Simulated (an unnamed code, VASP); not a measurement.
Pd in VASP and in the unnamed code

Contents of INCAR:

```
PREC = Accurate
ENCUT = 600
EDIFF = 1E-6
ISMEAR = -1
SIGMA = 0.1
LREAL = False
LASPH = True
NELM = 60
ALGO = Normal
ISIF = 3
LWAVE = False
LCHARG = False
IBRION = 2
NSW = 80
EDIFFG = -0.01
```

KPOINTS

```
Automatic mesh
0
Gamma
  13 13 4
```

The input POSCAR:

```
Pd
1.0
    2.7505001182      0.0000000000      0.0000000000
   -1.3752500591      2.3820029755      0.0000000000
    0.0000000000      0.0000000000      8.9831333861
Pd
4
Direct
    0.0000000000      0.0000000000      0.0000000000
    0.0000000000      0.0000000000      0.5000000000
    0.3333333333      0.6666666667      0.2500000000
    0.6666666667      0.3333333333      0.7500000000
```

Input for the unnamed code:

```yaml
crystal:
  lattice:
    - [2.7505001182, 0.0, 0.0]
    - [-1.3752500591, 2.3820029755, 0.0]
    - [0.0, 0.0, 8.9831333861]
  atoms:
    - { symbol: Pd, position: [0.0, 0.0, 0.0] }
    - { symbol: Pd, position: [0.0, 0.0, 0.5] }
    - { symbol: Pd, position: [0.3333333333, 0.6666666667, 0.25] }
    - { symbol: Pd, position: [0.6666666667, 0.3333333333, 0.75] }
hamiltonian:
  xc: lda
  pseudopotentials:
    kind: paw
    paw:
      Pd: "pseudopotentials/Pd.paw"
basis:
  ecutwfc: 420
  fft_grid_basis: typed
kpoints:
  mp_grid: { grid: [13, 13, 4], shift: [0, 0, 0] }
magnetization:
  spin_polarized: false
scf:
  occupations: { method: fermi_dirac, width: 0.1 }
relax:
  max_steps: 60
  f_tol: 0.01
  cell: {}
```

Alike in both runs: task relaxation of cell and atoms; functional LDA; k mesh 13 × 13 × 4; occupations fermi-dirac, width 0.1 eV; no spin polarisation.

|  | VASP | unnamed code |
| --- | --- | --- |
| version | VASP 6.6.1 | unnamed code |
| potentials or method | VASP PAW LDA potentials, release 64 (Pd), cutoff 600 eV | plane waves (420 eV) with PAW, scalar-relativistic |
| valence electrons in the cell | 40 | 72 |

```csv
,VASP,unnamed code,unnamed code less VASP
relaxed volume (Å³/atom),14.22,14.20,-0.017
relaxed cell length with the largest relative difference (Å),2.711,2.709,-0.0015
```

LDA's correlation is that of Perdew and Zunger in VASP and of Perdew and Wang (1992) in the unnamed code. VASP's potentials hold 40 valence electrons a cell and the unnamed code's 72, so a difference there can come from the potentials and not from the codes.

Noted on VASP's run: too few bands were computed for a metal, which touches its energy and stress.

How long it took:

|  | VASP | unnamed code |
| --- | --- | --- |
| wall time | not given | 11 s |
| run on | 1 core | 2 threads |
| processor | Intel Xeon Platinum 8488C (Sapphire Rapids) | Intel Xeon 6975P-C (Granite Rapids) |
| launch command | `mpirun -np 1 vasp_std > vasp.out` | not recorded |

Each time is that of a single run on a shared host, so it is rough. The unnamed code's time covers its whole relaxation, of 7 steps. The unnamed code was a development build.
